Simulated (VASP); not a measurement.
# Si (Cmmm) in VASP: notebook, part 2 of 2

VASP 6.6.1. Earlier steps stand in the parts before.

**3. Single point, PBE**

This run uses another cell than the first one, of 20.96 Å³/atom.

Input file INCAR:

```
SYSTEM = Si
PREC     = Accurate       ! precision mode
ENCUT    = 520            ! plane-wave cutoff, eV
EDIFF    = 1E-7           ! SCF threshold, eV
ISMEAR   = 0              ! smearing method
SIGMA    = 0.02           ! smearing width, eV
LREAL    = .FALSE.        ! projectors in reciprocal space
LASPH    = .TRUE.         ! aspherical terms in the spheres
NELM     = 60             ! most SCF steps
ALGO     = Normal         ! electronic algorithm
ISIF     = 2              ! what is computed and relaxed
LWAVE    = .FALSE.        ! write WAVECAR
LCHARG   = .TRUE.         ! write CHGCAR
GGA      = PE             ! functional
LELF     = .TRUE.         ! ELF
LVHAR    = .TRUE.       
NBANDS   = 26             ! bands
```

Input file KPOINTS:

```
regular mesh
0
G
  6 6 10
  0 0 0
```

Input file POSCAR:

```
Si
1.0
    3.2405709123     -6.7053006754      0.0000000000
    3.2405709123      6.7053006754      0.0000000000
    0.0000000000      0.0000000000      3.8593116521
Si
8
Direct
    0.1485739405      0.4839235793      0.0000000000
    0.8514260595      0.5160764207      0.0000000000
    0.5160764207      0.8514260595      0.0000000000
    0.4839235793      0.1485739405      0.0000000000
    0.9045053915      0.7266935922      0.5000000000
    0.0954946085      0.2733064078      0.5000000000
    0.2733064078      0.0954946085      0.5000000000
    0.7266935922      0.9045053915      0.5000000000
```

Potentials or basis: VASP PAW PBE potentials, release 64 (Si).

Launch:

```
$ cat potpaw_PBE.64/Si/POTCAR > POTCAR
$ mpirun -np 1 vasp_std > vasp.out
```

OUTCAR:

```text
SYSTEM = Si
   PREC = Accurate
   ENCUT = 520
   EDIFF = 1E-7
   ISMEAR = 0
   LREAL = .FALSE.
   LASPH = .TRUE.
   NELM = 60
   ISIF = 2
   GGA = PE

 ion  position               nearest neighbor table
   1  0.149  0.484  0.000-   6 2.36   6 2.36   2 2.37   3 2.38
   2  0.851  0.516  0.000-   5 2.36   5 2.36   1 2.37   4 2.38
   3  0.516  0.851  0.000-   8 2.36   8 2.36   4 2.37   1 2.38
   4  0.484  0.149  0.000-   7 2.36   7 2.36   3 2.37   2 2.38
   5  0.905  0.727  0.500-   2 2.36   2 2.36   8 2.38   7 2.39
   6  0.095  0.273  0.500-   1 2.36   1 2.36   7 2.38   8 2.39
   7  0.273  0.095  0.500-   4 2.36   4 2.36   6 2.38   5 2.39
   8  0.727  0.905  0.500-   3 2.36   3 2.36   5 2.38   6 2.39

  LATTYP: Found a base centered orthorhombic cell.
 ALAT       =     6.4811418246
 B/A-ratio  =     2.0691726418
 C/A-ratio  =     0.5954678599

  Lattice vectors:

 A1 = (   3.2405709123,  -6.7053006754,   0.0000000000)
 A2 = (   3.2405709123,   6.7053006754,   0.0000000000)
 A3 = (   0.0000000000,   0.0000000000,   3.8593116521)

Analysis of symmetry for initial positions (statically):
[... 190 lines left out ...]
 Fermi energy:         5.6167922714

 k-point     1 :       0.0000    0.0000    0.0000
  band No.  band energies     occupation
      1      -6.4198      2.00000
      2      -4.2719      2.00000
      3      -3.6331      2.00000
      4      -3.3459      2.00000
      5      -3.1000      2.00000
      6      -0.9687      2.00000
[... 685 lines left out ...]
     25       9.8107      0.00000
     26       9.8645      0.00000

 [... further k-points ...]

------------------------ aborting loop because EDIFF is reached ----------------------------------------

  FORCE on cell =-STRESS in cart. coord.  units (eV):
  Direction    XX          YY          ZZ          XY          YZ          ZX
  --------------------------------------------------------------------------------------
  -------------------------------------------------------------------------------------
  Total       -0.0630918     -0.0632046     -0.0868647      0.0000000      0.0000000      0.0000000
  in kB       -0.6027037     -0.6037817     -0.8298019      0.0000000      0.0000000      0.0000000
  external PRESSURE =      -0.6787624 kB  Pullay stress =       0.0000000 kB

 VOLUME and BASIS-vectors are now :
 -----------------------------------------------------------------------------
  energy-cutoff  :      520.00
  volume of cell :      167.72
      direct lattice vectors                 reciprocal lattice vectors
     3.240570912 -6.705300675  0.000000000     0.154293800 -0.074567872  0.000000000
     3.240570912  6.705300675  0.000000000     0.154293800  0.074567872  0.000000000
     0.000000000  0.000000000  3.859311652     0.000000000  0.000000000  0.259113565

 POSITION                                       TOTAL-FORCE (eV/Angst)
 -----------------------------------------------------------------------------------
      2.04965      2.24862      0.00000        -0.002123     -0.002469      0.000000
      4.43149     -2.24862      0.00000         0.002123      0.002469     -0.000000
      4.43149      2.24862      0.00000         0.002123     -0.002469     -0.000000
      2.04965     -2.24862      0.00000        -0.002123      0.002469      0.000000
      5.28602     -1.19228      1.92966        -0.001710     -0.002357     -0.000000
      1.19513      1.19228      1.92966         0.001710      0.002357      0.000000
      1.19513     -1.19228      1.92966         0.001710     -0.002357      0.000000
      5.28602      1.19228      1.92966        -0.001710      0.002357     -0.000000
 -----------------------------------------------------------------------------------
    total drift:                               -0.000000     -0.000000      0.000000

  FREE ENERGIE OF THE ION-ELECTRON SYSTEM (eV)
  ---------------------------------------------------
  free  energy   TOTEN  =       -42.9143076138 eV

  energy  without entropy=      -42.9143076138  energy(sigma->0) =      -42.91430761
```

stdout:

```text
POSCAR found type information on POSCAR Si
 POSCAR found :  1 types and       8 ions
 scaLAPACK will be used
 LDA part: xc-table for (Slater+PW92), standard interpolation
 POSCAR, INCAR and KPOINTS ok, starting setup
 FFT: planning ... GRIDC
 FFT: planning ... GRID_SOFT
 FFT: planning ... GRID
 WAVECAR not read
 entering main loop
```

Wall time 12 min (1 thread of Intel Xeon 8259CL, shared host); peak memory 0.42 GiB.

Results:

* Free energy: -42.9143 eV
* Pressure: -0.1 GPa
* Largest force: 0.003 eV/Å
* Band gap on the k mesh: 0.53 eV (least direct gap 0.93 eV)

Forces on the atoms (eV/Å):
```
Si  -0.002 -0.002  0.000
Si   0.002  0.002  0.000
Si   0.002 -0.002  0.000
Si  -0.002  0.002  0.000
Si  -0.002 -0.002  0.000
Si   0.002  0.002  0.000
Si   0.002 -0.002  0.000
Si  -0.002  0.002  0.000
```

A k mesh can miss the band edges.

**4. Single point, PBEsol**

This run uses another cell than the first one, of 20.96 Å³/atom.

Input file INCAR:

```
PREC = Accurate ; ENCUT = 520
EDIFF = 1E-6 ; ISMEAR = 0
SIGMA = 0.02 ; LREAL = False
LASPH = True ; NELM = 100
ALGO = Normal ; ISIF = 2
LWAVE = False ; LCHARG = True
GGA = PS ; LELF = True
LVHAR = True ; NBANDS = 26
```

Input file KPOINTS:

```
Automatic mesh
0
Gamma
  6 6 10
```

POSCAR is that of step 3.

Launch:

```
$ cat potpaw_PBE.64/Si/POTCAR > POTCAR
$ mpirun -np 1 vasp_std > vasp.out
```

Run time: 7.4 min. Hardware: 1 thread of Intel Xeon 8259CL, shared host; peak memory 0.42 GiB.

The run converged. Its results:

```yaml
Free_energy: -45.4502 eV
Pressure: -1.6 GPa
Largest_force: 0.010 eV/Å
Band_gap_on_the_k_mesh: 0.42 eV (least direct gap 0.83 eV)
```

Forces on the atoms (eV/Å):
```
Si  -0.003  0.009  0.000
Si   0.003 -0.009  0.000
Si   0.003  0.009  0.000
Si  -0.003 -0.009  0.000
Si   0.003 -0.010  0.000
Si  -0.003  0.010  0.000
Si  -0.003 -0.010  0.000
Si   0.003  0.010  0.000
```

Levels at points of the mesh, in eV from the valence-band top:
```csv
k point,band 13,band 14,band 15,band 16,band 17,band 18,band 19,band 20
"(0.00, 0.00, 0.00)",-1.13,-0.94,-0.75,-0.69,0.42,1.19,1.76,2.14
"(0.50, 0.00, 0.00)",-2.10,-1.56,-1.30,-1.08,1.18,1.24,1.55,1.88
"(0.50, 0.50, 0.00)",-1.39,-0.16,-0.04,0.00,0.92,1.02,2.17,2.50
"(0.00, 0.00, 0.50)",-2.93,-2.91,-1.42,-1.33,2.11,2.36,2.48,2.52
"(0.50, 0.00, 0.50)",-2.34,-2.28,-2.07,-1.36,0.87,1.22,1.52,1.74
"(0.50, 0.50, 0.50)",-2.72,-2.61,-2.58,-2.50,0.49,0.62,1.47,1.63
```

Caveat: the PAW data sets were made with another functional, which shifts forces and pressure a little.

**5. Overview**

| task | level | cell | k mesh | cutoff (eV) | smearing | gap on the mesh (eV) | pressure (GPa) | largest force (eV/Å) |
| --- | --- | --- | --- | --- | --- | --- | --- | --- |
| relaxation of cell and atoms | PBE | relaxed from a = 6.978, b = 6.978, c = 3.600 Å, angles 90.0, 90.0, 128.2°, 8 atoms, atomic positions A | 4 × 4 × 6 | 600 | gaussian 0.1 eV | 0.50 | 0.0 | 0.02 |
| single point | PBE | a = 7.447, b = 7.447, c = 3.859 Å, angles 90.0, 90.0, 128.4°, 8 atoms, atomic positions B | 6 × 6 × 10 | 520 | gaussian 0.02 eV | 0.53 | -0.1 | - |
| single point | PBEsol | a = 7.447, b = 7.447, c = 3.859 Å, angles 90.0, 90.0, 128.4°, 8 atoms, atomic positions B | 6 × 6 × 10 | 520 | gaussian 0.02 eV | 0.42 | -1.6 | 0.01 |

Alike in all rows: potentials or basis VASP PAW PBE potentials, release 64 (Si); no spin polarisation.

Caveats: the volume moved by over 15 % at a fixed basis, so the end points are rough (at least some runs); the PAW data sets were made with another functional, which shifts forces and pressure a little (at least some runs).

Absolute energies hang on the potentials; compare differences alone.
